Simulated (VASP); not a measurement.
# CuB2 in VASP: further runs, part 2 of 2

VASP 6.6.1. The steps go on from the part before.

**4. Relaxation of shape and atoms at fixed volume, PBEsol (volume scaled by 0.960)**

INCAR reads:

```
PREC = Accurate
ENCUT = 600
EDIFF = 1E-7
ISMEAR = 0
SIGMA = 0.05
LREAL = False
LASPH = True
NELM = 100
ALGO = Normal
ISIF = 4
LWAVE = False
LCHARG = False
GGA = PS
IBRION = 2
NSW = 60
EDIFFG = -0.01
```

KPOINTS reads:

```
regular mesh
0
Gamma
  12 12 10
```

POSCAR reads:

```
CuB2
1.0
    2.9433376703      0.0000000000      0.0000000000
   -1.4716688352      2.5490051944      0.0000000000
    0.0000000000      0.0000000000      3.2281056892
Cu B
1 2
Direct
    0.0000000000      0.0000000000      0.0000000000
    0.3333333333      0.6666666667      0.5000000000
    0.6666666667      0.3333333333      0.5000000000
```

On the command line:

```bash
$ cat potpaw_PBE.64/Cu/POTCAR potpaw_PBE.64/B/POTCAR > POTCAR
$ mpirun -np 1 vasp_std > vasp.out
```

It took 32 s on 1 thread of Intel Xeon 6975P-C (Granite Rapids), shared host; peak memory 0.17 GiB.

It converged, with:

- Free energy: -17.2504 eV
- Energy gained by relaxing: 0.2 meV/atom
- Ionic steps: 3
- Pressure after relaxing: 8.8 GPa

Step by step:
```tsv
step	energy change (eV)	largest force (eV/Å)	pressure (GPa)	volume (Å³)
1	0.0000	0.0000	9.10	24.22
2	-0.0005	0.0000	8.88	24.22
3	-0.0006	0.0000	8.78	24.22
```

Final structure:
```xyz
3
Lattice="2.9494 0.0000 0.0000 -1.4747 2.5543 0.0000 0.0000 0.0000 3.2148" Properties=species:S:1:pos:R:3 pbc="T T T"
Cu   -1.4747    2.5543    0.0000
B     0.0000    1.7029    1.6074
B     1.4747    0.8514    1.6074
```

Levels at points of the mesh, in eV from the Fermi level:
| k point | band 6 | band 7 | band 8 | band 9 | band 10 | band 11 |
| --- | --- | --- | --- | --- | --- | --- |
| (0.00, 0.00, 0.00) | -3.02 | -3.02 | 1.12 | 1.12 | 4.49 | 6.18 |
| (0.50, 0.00, 0.00) | -2.92 | -2.78 | -2.26 | 3.35 | 3.55 | 6.04 |
| (0.00, 0.00, 0.50) | -3.43 | -2.98 | 0.49 | 0.49 | 8.42 | 8.62 |
| (0.50, 0.00, 0.50) | -2.77 | -2.75 | -1.30 | 0.05 | 0.09 | 6.33 |

Caveat: the cell differs from its parent crystal (volume scaled by 0.960); the PAW data sets were made with another functional, which shifts forces and pressure a little.

**5. Relaxation of shape and atoms at fixed volume, PBEsol (volume scaled by 0.980)**

INCAR reads:

```
PREC = Accurate
ENCUT = 600
EDIFF = 1E-6
ISMEAR = 0
SIGMA = 0.05
LREAL = F
LASPH = T
NELM = 80
ALGO = Normal
ISIF = 4
LWAVE = F
LCHARG = F
GGA = PS
IBRION = 2
NSW = 60
EDIFFG = -0.01
```

KPOINTS is that of step 4.

POSCAR reads:

```
CuB2
1.0
    2.9563756407      0.0000000000      0.0000000000
   -1.4781878204      2.5602964079      0.0000000000
    0.0000000000      0.0000000000      3.2663561376
Cu B
1 2
Direct
    0.0000000000      0.0000000000      0.0000000000
    0.3333333333      0.6666666667      0.5000000000
    0.6666666667      0.3333333333      0.5000000000
```

On the command line:

```bash
$ cat potpaw_PBE.64/Cu/POTCAR potpaw_PBE.64/B/POTCAR > POTCAR
$ mpirun -np 1 vasp_std > vasp.out
```

It took 31 s on 1 thread of Intel Xeon 6975P-C (Granite Rapids), shared host; peak memory 0.17 GiB.

The run converged. Its results:

| Property | Result |
| --- | --- |
| Free energy | -17.2712 eV |
| Energy gained by relaxing | 0.2 meV/atom |
| Ionic steps | 3 |
| Pressure after relaxing | 4.2 GPa |

Step by step:
```csv
step,energy change (eV),largest force (eV/Å),pressure (GPa),volume (Å³)
1,0.0000,0.0000,4.78,24.72
2,-0.0006,0.0000,4.57,24.72
3,-0.0007,0.0000,4.25,24.72
```

Final structure:
```
Cu B
1.0
     2.96359    0.00000    0.00000
    -1.48179    2.56654    0.00000
     0.00000    0.00000    3.25048
Cu B
1 2
Direct
  0.00000 0.00000 0.00000
  0.33333 0.66667 0.50000
  0.66667 0.33333 0.50000
```

Levels at points of the mesh, in eV from the Fermi level:
```csv
k point,band 6,band 7,band 8,band 9,band 10,band 11
"(0.00, 0.00, 0.00)",-2.96,-2.96,1.11,1.11,4.26,6.20
"(0.50, 0.00, 0.00)",-2.83,-2.72,-2.22,3.27,3.49,5.94
"(0.00, 0.00, 0.50)",-3.35,-2.94,0.52,0.52,8.41,8.55
"(0.50, 0.00, 0.50)",-2.72,-2.70,-1.33,0.03,0.09,6.27
```

Caveat: the cell differs from its parent crystal (volume scaled by 0.980); the PAW data sets were made with another functional, which shifts forces and pressure a little.

**6. Relaxation of shape and atoms at fixed volume, PBEsol (volume scaled by 1.020)**

INCAR reads:

```
SYSTEM = CuB2
PREC = Accurate
ENCUT = 600
EDIFF = 1E-7
ISMEAR = 0
SIGMA = 0.05
LREAL = .False.
LASPH = .True.
NELM = 60
ALGO = Normal
ISIF = 4
LWAVE = .False.
LCHARG = .False.
GGA = PS
IBRION = 2
NSW = 60
EDIFFG = -0.01
```

KPOINTS reads:

```
regular mesh
0
Gamma
  12 12 10
  0 0 0
```

POSCAR reads:

```
CuB2
1.0
    2.9960632710      0.0000000000      0.0000000000
   -1.4980316355      2.5946669040      0.0000000000
    0.0000000000      0.0000000000      3.3102050765
Cu B
1 2
Direct
    0.0000000000      0.0000000000      0.0000000000
    0.3333333333      0.6666666667      0.5000000000
    0.6666666667      0.3333333333      0.5000000000
```

Potentials or basis: VASP PAW PBE potentials, release 64 (Cu, B).

On the command line:

```bash
$ cat potpaw_PBE.64/Cu/POTCAR potpaw_PBE.64/B/POTCAR > POTCAR
$ mpirun -np 1 vasp_std > vasp.out
```

Run time: 30 s. Hardware: 1 thread of Intel Xeon 6975P-C (Granite Rapids), shared host; peak memory 0.17 GiB.

It converged, with:

```
Free energy               : -17.2750 eV
Energy gained by relaxing : 0.2 meV/atom
Ionic steps               : 3
Pressure after relaxing   : -3.0 GPa
```

The path:
```csv
step,energy change (eV),largest force (eV/Å),pressure (GPa),volume (Å³)
1,0.0000,0.0000,-3.39,25.73
2,-0.0005,0.0000,-3.26,25.73
3,-0.0007,0.0000,-3.05,25.73
```

Final structure:
```cif
data_structure
_symmetry_space_group_name_H-M 'P 1'
_symmetry_Int_Tables_number 1
_cell_length_a 2.9881
_cell_length_b 2.9881
_cell_length_c 3.3280
_cell_angle_alpha 90.000
_cell_angle_beta 90.000
_cell_angle_gamma 120.000
_cell_volume 25.73
loop_
_atom_site_label
_atom_site_type_symbol
_atom_site_fract_x
_atom_site_fract_y
_atom_site_fract_z
_atom_site_occupancy
Cu1 Cu 0.00000 0.00000 0.00000 1
B1 B 0.33333 0.66667 0.50000 1
B2 B 0.66667 0.33333 0.50000 1
```

Levels at points of the mesh, in eV from the Fermi level:
```csv
k point,band 6,band 7,band 8,band 9,band 10,band 11
"(0.00, 0.00, 0.00)",-2.82,-2.82,1.11,1.11,3.81,6.29
"(0.50, 0.00, 0.00)",-2.63,-2.59,-2.12,3.12,3.38,5.79
"(0.00, 0.00, 0.50)",-3.16,-2.86,0.59,0.59,8.43,8.43
"(0.50, 0.00, 0.50)",-2.62,-2.57,-1.36,-0.01,0.11,6.19
```

Caveat: the cell differs from its parent crystal (volume scaled by 1.020); the PAW data sets were made with another functional, which shifts forces and pressure a little.

**7. Relaxation of shape and atoms at fixed volume, PBEsol (volume scaled by 1.040)**

Edit INCAR of step 6 so:

```diff
@@ -8,3 +8,3 @@
 LASPH = .True.
-NELM = 60
+NELM = 80
 ALGO = Normal
```

KPOINTS reads:

```
Automatic mesh
0
Gamma
  12 12 10
  0 0 0
```

POSCAR reads:

```
CuB2
1.0
    3.0075078651      0.0000000000      0.0000000000
   -1.5037539325      2.6045782132      0.0000000000
    0.0000000000      0.0000000000      3.3494730326
Cu B
1 2
Direct
    0.0000000000      0.0000000000      0.0000000000
    0.3333333333      0.6666666667      0.5000000000
    0.6666666667      0.3333333333      0.5000000000
```

On the command line:

```bash
$ cat potpaw_PBE.64/Cu/POTCAR potpaw_PBE.64/B/POTCAR > POTCAR
$ mpirun -np 1 vasp_std > vasp.out
```

Run time: 30 s. Hardware: 1 thread of Intel Xeon 6975P-C (Granite Rapids), shared host; peak memory 0.17 GiB.

It converged, with:

```yaml
Free_energy: -17.2609 eV
Energy_gained_by_relaxing: 0.3 meV/atom
Ionic_steps: 3
Pressure_after_relaxing: -6.1 GPa
```

Stress tensor (GPa, compression positive):
```
-6.19  0.00  0.00
 0.00 -6.19  0.00
 0.00  0.00 -6.06
```

Step by step:
| step | energy change (eV) | largest force (eV/Å) | pressure (GPa) | volume (Å³) |
| --- | --- | --- | --- | --- |
| 1 | 0.0000 | 0.0000 | -6.55 | 26.24 |
| 2 | -0.0005 | 0.0000 | -6.38 | 26.24 |
| 3 | -0.0008 | 0.0000 | -6.15 | 26.24 |

Final structure:
```yaml
crystal:
  lattice:
    - [2.99901, 0.00000, 0.00000]
    - [-1.49950, 2.59722, 0.00000]
    - [0.00000, 0.00000, 3.36849]
  atoms:
    - { symbol: Cu, position: [0.00000, 0.00000, 0.00000] }
    - { symbol: B, position: [0.33333, 0.66667, 0.50000] }
    - { symbol: B, position: [0.66667, 0.33333, 0.50000] }
```

Levels at points of the mesh, in eV from the Fermi level:
| k point | band 5 | band 6 | band 7 | band 8 | band 9 | band 10 | band 11 | band 12 |
| --- | --- | --- | --- | --- | --- | --- | --- | --- |
| (0.00, 0.00, 0.00) | -3.04 | -2.74 | -2.74 | 1.12 | 1.12 | 3.59 | 6.35 | 6.35 |
| (0.50, 0.00, 0.00) | -2.89 | -2.53 | -2.52 | -2.06 | 3.06 | 3.33 | 5.73 | 5.97 |
| (0.00, 0.00, 0.50) | -3.06 | -3.06 | -2.81 | 0.63 | 0.63 | 8.39 | 8.39 | 8.49 |
| (0.50, 0.00, 0.50) | -3.86 | -2.57 | -2.50 | -1.37 | -0.03 | 0.13 | 6.16 | 9.12 |

Caveat: the cell differs from its parent crystal (volume scaled by 1.040); the PAW data sets were made with another functional, which shifts forces and pressure a little.

**8. Overview**

| task | cell | cutoff (eV) | gap on the mesh (eV) | pressure (GPa) | largest force (eV/Å) |
| --- | --- | --- | --- | --- | --- |
| single point | a = 2.976, b = 2.932, c = 3.288 Å, angles 90.0, 90.0, 120.5°, 3 atoms | 520 | none | 5.2 | 0.26 |
| single point | a = 2.976, b = 2.976, c = 3.288 Å, angles 90.0, 90.0, 120.0°, 3 atoms | 520 | none | 1.2 | 0.75 |
| relaxation of shape and atoms at fixed volume | relaxed from a = 2.943, b = 2.943, c = 3.228 Å, angles 90.0, 90.0, 120.0°, 3 atoms | 600 | none | 8.8 | - |
| relaxation of shape and atoms at fixed volume | relaxed from a = 2.956, b = 2.956, c = 3.266 Å, angles 90.0, 90.0, 120.0°, 3 atoms | 600 | none | 4.2 | - |
| relaxation of shape and atoms at fixed volume | relaxed from a = 2.996, b = 2.996, c = 3.310 Å, angles 90.0, 90.0, 120.0°, 3 atoms | 600 | none | -3.0 | - |
| relaxation of shape and atoms at fixed volume | relaxed from a = 3.008, b = 3.008, c = 3.349 Å, angles 90.0, 90.0, 120.0°, 3 atoms | 600 | none | -6.1 | - |

Alike in all rows: level PBEsol; potentials or basis VASP PAW PBE potentials, release 64 (Cu, B); no spin polarisation; k mesh 12 × 12 × 10; smearing gaussian 0.05 eV.

Caveats: the PAW data sets were made with another functional, which shifts forces and pressure a little.

Total energies depend on the potentials used, so only differences within one code and one set of settings carry meaning.
